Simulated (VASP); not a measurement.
# Ta in VASP: further runs

Ta is run at these levels: revPBE; tasks: single point.

Program: VASP 6.6.1. These are calculated values, not measurements. Logs are shortened: lines on timing, memory, paths and dates and some standing lists are left out, and cuts for length are marked.

**1. The cell of the first run**

The cell holds a single atom in a box, 1 atom: a = 14.000 Å, b = 14.400 Å, c = 14.800 Å, α = 90.00°, β = 90.00°, γ = 90.00°.

**2. Single point, revPBE, collinear spin**

Contents of INCAR:

```
PREC = Accurate
ENCUT = 400
EDIFF = 1E-6
ISMEAR = -1
SIGMA = 0.01
LREAL = False
LASPH = True
NELM = 200
ALGO = Normal
ISIF = 2
LWAVE = False
LCHARG = False
ISPIN = 2
MAGMOM = 3
LORBIT = 11
LMAXMIX = 4
GGA = RE
ISYM = 0
NBANDS = 16
GGA_COMPAT = False
```

Contents of KPOINTS:

```
Automatic mesh
0
Gamma
  1 1 1
```

Contents of POSCAR:

```
Ta
1.0
   14.0000000000      0.0000000000      0.0000000000
    0.0000000000     14.4000000000      0.0000000000
    0.0000000000      0.0000000000     14.8000000000
Ta
1
Direct
    0.5000000000      0.5000000000      0.5000000000
```

Potentials or basis: VASP PAW PBE potentials, release 64 (Ta_pv).

Command:

```console
$ cat potpaw_PBE.64/Ta_pv/POTCAR > POTCAR
$ mpirun -np 1 vasp_gam > vasp.out
```

OUTCAR:

```text
PREC = Accurate
   ENCUT = 400
   EDIFF = 1E-6
   ISMEAR = -1
   LREAL = False
   LASPH = True
   NELM = 200
   ISIF = 2
   ISPIN = 2
   LORBIT = 11
   GGA = RE
   ISYM = 0

 ion  position               nearest neighbor table
   1  0.500  0.500  0.500-

IMPORTANT INFORMATION: All symmetrisations will be switched off!
NOSYMM: (Re-)initialisation of all symmetry stuff for point group C_1.

----------------------------------------------------------------------------------------

                                     Primitive cell

  volume of cell :    2983.6800

  direct lattice vectors                    reciprocal lattice vectors
    14.000000000  0.000000000  0.000000000     0.071428571  0.000000000  0.000000000
     0.000000000 14.400000000  0.000000000     0.000000000  0.069444444  0.000000000
     0.000000000  0.000000000 14.800000000     0.000000000  0.000000000  0.067567568

  length of vectors
    14.000000000 14.400000000 14.800000000     0.071428571  0.069444444  0.067567568

  position of ions in fractional coordinates (direct lattice)
     0.500000000  0.500000000  0.500000000

  ion indices of the primitive-cell ions
   primitive index   ion index
                 1           1

----------------------------------------------------------------------------------------

 KPOINTS: Automatic mesh

Automatic generation of k-mesh.
 Grid dimensions read from file:
 generate k-points for:    1    1    1

 Generating k-lattice:

  Cartesian coordinates                     Fractional coordinates (reciprocal lattice)
     0.071428571  0.000000000  0.000000000     1.000000000  0.000000000  0.000000000
     0.000000000  0.069444444  0.000000000     0.000000000  1.000000000  0.000000000
     0.000000000  0.000000000  0.067567568     0.000000000  0.000000000  1.000000000

  Length of vectors
     0.071428571  0.069444444  0.067567568

  Shift w.r.t. Gamma in fractional coordinates (k-lattice)
     0.000000000  0.000000000  0.000000000

 Subroutine IBZKPT returns following result:
 ===========================================

 Found      1 irreducible k-points:

 Following reciprocal coordinates:
            Coordinates               Weight
  0.000000  0.000000  0.000000      1.000000
   k-points           NKPTS =      1   k-points in BZ     NKDIM =      1   number of bands    NBANDS=     16
   number of dos      NEDOS =    301   number of ions     NIONS =      1
   total plane-waves  NPLWV = 903168
   dimension x,y,z NGX =    96 NGY =   96 NGZ =   98
   dimension x,y,z NGXF=   192 NGYF=  192 NGZF=  196
   ions per type =               1
   NGX,Y,Z   is equivalent  to a cutoff of  11.40, 11.08, 11.01 a.u.
   NGXF,Y,Z  is equivalent  to a cutoff of  22.80, 22.17, 22.02 a.u.
 SYSTEM =  unknown system
   PREC   = accura    normal or accurate (medium, high low for compatibility)
   ISTART =      0    job   : 0-new  1-cont  2-samecut
   ICHARG =      2    charge: 1-file 2-atom 10-const
   ISPIN  =      2    spin polarized calculation?
   LNONCOLLINEAR =      F non collinear calculations
   LSORBIT =      F    spin-orbit coupling
   LASPH  =      T    aspherical Exc in radial PAW
   ENCUT  =  400.0 eV  29.40 Ry    5.42 a.u.  22.83 23.48 24.14*2*pi/ulx,y,z
   NELM   =    200;   NELMIN=  2; NELMDL= -5     # of ELM steps
   EDIFF  = 0.1E-05   stopping-criterion for ELM
   LREAL  =      F    real-space projection
   EDIFFG = 0.1E-04   stopping-criterion for IOM
   NSW    =      0    number of steps for IOM
   IBRION =     -1    ionic relax: 0-MD 1-quasi-New 2-CG
   NFREE  =      0    steps in history (QN), initial steepest desc. (CG)
   ISIF   =      2    stress and relaxation
   ISYM   =      0    0-nonsym 1-usesym 2-fastsym
   POTIM  = 0.5000    time-step for ionic-motion
   TEBEG  =    0.0;   TEEND  =   0.0 temperature during run
   PSTRESS=    0.0 pullay stress
   NELECT =      11.0000    total number of electrons
   NUPDOWN=      -1.0000    fix difference up-down
   EMIN   =  10.00;   EMAX   =-10.00  energy-range for DOS
   EFERMI =   0.00;   METHOD = LEGACY
   ISMEAR =    -1;   SIGMA  =   0.01  broadening in eV -4-tet -1-fermi 0-gaus
   EFERMI_NEDOS =   21; number of points for ismear=-14 and -15
   IALGO  =     38    algorithm
   IMIX   =      4    mixing-type and parameters
     AMIX     =   0.40;   BMIX     =  1.00
     AMIX_MAG =   1.60;   BMIX_MAG =  1.00
  volume/ion in A,a.u.               =    2983.68     20134.87
  Fermi-wavevector in a.u.,A,eV,Ry     =   0.252904  0.477918  0.870232  0.063960
  Thomas-Fermi vector in A             =   1.072337
   LORBIT       =     11    0 simple, 1 ext, 2 COOP (PROOUT), +10 PAW based schemes
   GGA     = RE    functional components
   LHFCALC =     F    Hartree Fock is set to
   AEXX    =    0.0000 exact exchange contribution
   IVDW    =     0    specifies the selected vdW correction
   LEPSILON=     F    determine dielectric tensor
   LRPA    =     F    only Hartree local field effects (RPA)
 spin polarized calculation
  energy-cutoff  :      400.00
  volume of cell :     2983.68
 maximum number of plane-waves:     27122
 NGX is ok and might be reduce to    90

 number of electron      11.0000000 magnetization       3.0000000

 Free energy of the ion-electron system (eV)
  ---------------------------------------------------
  ext. energy  EPLUGINS =         0.00000000
  ---------------------------------------------------
  free energy    TOTEN  =        -3.80628651 eV

  energy without entropy =       -3.80628651  energy(sigma->0) =       -3.80628651

 E-fermi :  -3.9439     XC(G=0):  -0.4682

 val. band max:       -4.2761640943   @ k =   0.0000   0.0000   0.0000
 cond. band min:      -3.5551054363   @ k =   0.0000   0.0000   0.0000
 fundamental gap:      0.7210586579
 Fermi energy:        -3.9439312368

 spin component 1

 k-point     1 :       0.0000    0.0000    0.0000
  band No.  band energies     occupation
      1     -39.6510      1.00000
      2     -39.6509      1.00000
      3     -39.6507      1.00000
      4      -5.6640      1.00000
      5      -4.2768      1.00000
      6      -4.2763      1.00000
      7      -4.2762      1.00000
      8      -3.5551      0.00000
      9      -3.5548      0.00000
     10      -1.4384      0.00000
     11      -1.4374      0.00000
     12      -1.4364      0.00000
     13      -0.2047      0.00000
     14       0.5127      0.00000
     15       0.5427      0.00000
     16       0.6361      0.00000
 Fermi energy:        -3.9439312368

 spin component 2

 k-point     1 :       0.0000    0.0000    0.0000
  band No.  band energies     occupation
      1     -38.3111      1.00000
      2     -38.3109      1.00000
      3     -38.3104      1.00000
      4      -4.5078      1.00000
      5      -2.6843      0.00000
      6      -2.6842      0.00000
      7      -2.1200      0.00000
      8      -2.1198      0.00000
      9      -2.1195      0.00000
     10      -0.9330      0.00000
     11      -0.9309      0.00000
     12      -0.9281      0.00000
     13      -0.1698      0.00000
     14       0.5268      0.00000
     15       0.5387      0.00000
     16       0.6751      0.00000

------------------------ aborting loop because EDIFF is reached ----------------------------------------

  FORCE on cell =-STRESS in cart. coord.  units (eV):
  Direction    XX          YY          ZZ          XY          YZ          ZX
  --------------------------------------------------------------------------------------
  -------------------------------------------------------------------------------------
  Total       -0.0111302     -0.0105415     -0.0102550     -0.0000207     -0.0008806      0.0003002
  in kB       -0.0059767     -0.0056606     -0.0055067     -0.0000111     -0.0004729      0.0001612
  external PRESSURE =      -0.0057147 kB  Pullay stress =       0.0000000 kB

 VOLUME and BASIS-vectors are now :
 -----------------------------------------------------------------------------
  energy-cutoff  :      400.00
  volume of cell :     2983.68
      direct lattice vectors                 reciprocal lattice vectors
    14.000000000  0.000000000  0.000000000     0.071428571  0.000000000  0.000000000
     0.000000000 14.400000000  0.000000000     0.000000000  0.069444444  0.000000000
     0.000000000  0.000000000 14.800000000     0.000000000  0.000000000  0.067567568

 POSITION                                       TOTAL-FORCE (eV/Angst)
 -----------------------------------------------------------------------------------
      7.00000      7.20000      7.40000         0.000001      0.000001      0.000004
 -----------------------------------------------------------------------------------
    total drift:                                0.000001      0.000001      0.000004

  FREE ENERGIE OF THE ION-ELECTRON SYSTEM (eV)
  ---------------------------------------------------
  free  energy   TOTEN  =        -3.8062865107 eV

  energy  without entropy=       -3.8062865107  energy(sigma->0) =       -3.80628651

 total charge

# of ion       s       p       d       tot
------------------------------------------
    1        0.527   5.904   2.094   8.524

 magnetization (x)

# of ion       s       p       d       tot
------------------------------------------
    1        0.036   0.000   2.094   2.130
```

Wall time 4.3 min (1 thread of Intel Xeon Platinum 8488C (Sapphire Rapids), shared host); peak memory 1.9 GiB.

Results:

```yaml
Free_energy: -3.8063 eV
Pressure: 0.0 GPa
Band_gap_on_the_k_mesh: 0.72 eV
Net_moment: 3.00 μB per cell
Site_moments: Ta +2.13 μB
Valence_electrons_inside_the_program's_atomic_spheres: Ta 8.52
```

Caveat: the PAW data sets were made with another functional, which shifts forces and pressure a little; spin-orbit coupling is left out, which moves the levels of the heavy elements.

**3. Single point, revPBE, collinear spin**

Contents of INCAR:

```
SYSTEM = Ta
  PREC = Accurate
  ENCUT = 400
  EDIFF = 1E-6
  ISMEAR = -1
  SIGMA = 0.01
  LREAL = .FALSE.
  LASPH = .TRUE.
  NELM = 200
  ALGO = Normal
  ISIF = 2
  LWAVE = .FALSE.
  LCHARG = .FALSE.
  ISPIN = 2
  MAGMOM = 1
  LORBIT = 11
  LMAXMIX = 4
  GGA = RE
  NBANDS = 16
  ISYM = 0
  GGA_COMPAT = .FALSE.
```

Contents of KPOINTS:

```
regular mesh
0
G
  1 1 1
  0 0 0
```

POSCAR is that of step 2.

Potentials or basis: VASP PAW PBE potentials, release 64 (Ta_pv).

Command:

```console
$ cat potpaw_PBE.64/Ta_pv/POTCAR > POTCAR
$ mpirun -np 1 vasp_gam > vasp.out
```

Wall time 10 min (1 thread of Intel Xeon (Emerald Rapids), shared host); peak memory 2 GiB.

The run converged. Its results:

* Free energy: -3.8063 eV
* Pressure: 0.0 GPa
* Band gap on the k mesh: 0.72 eV
* Net moment: 3.00 μB per cell
* Site moments: Ta +2.13 μB
* Valence electrons inside the program's atomic spheres: Ta 8.52

Levels at points of the mesh, in eV from the valence-band top:
Spin up:
```
           k point  band 4  band 5  band 6  band 7  band 8  band 9  band 10  band 11
(0.00, 0.00, 0.00)   -1.39    0.00    0.00    0.00    0.72    0.72     2.84     2.84
```
Spin down:
```tsv
k point	band 2	band 3	band 4	band 5	band 6	band 7
(0.00, 0.00, 0.00)	-34.03	-34.03	-0.23	1.59	1.59	2.16
```

Caveat: the PAW data sets were made with another functional, which shifts forces and pressure a little; spin-orbit coupling is left out, which moves the levels of the heavy elements.
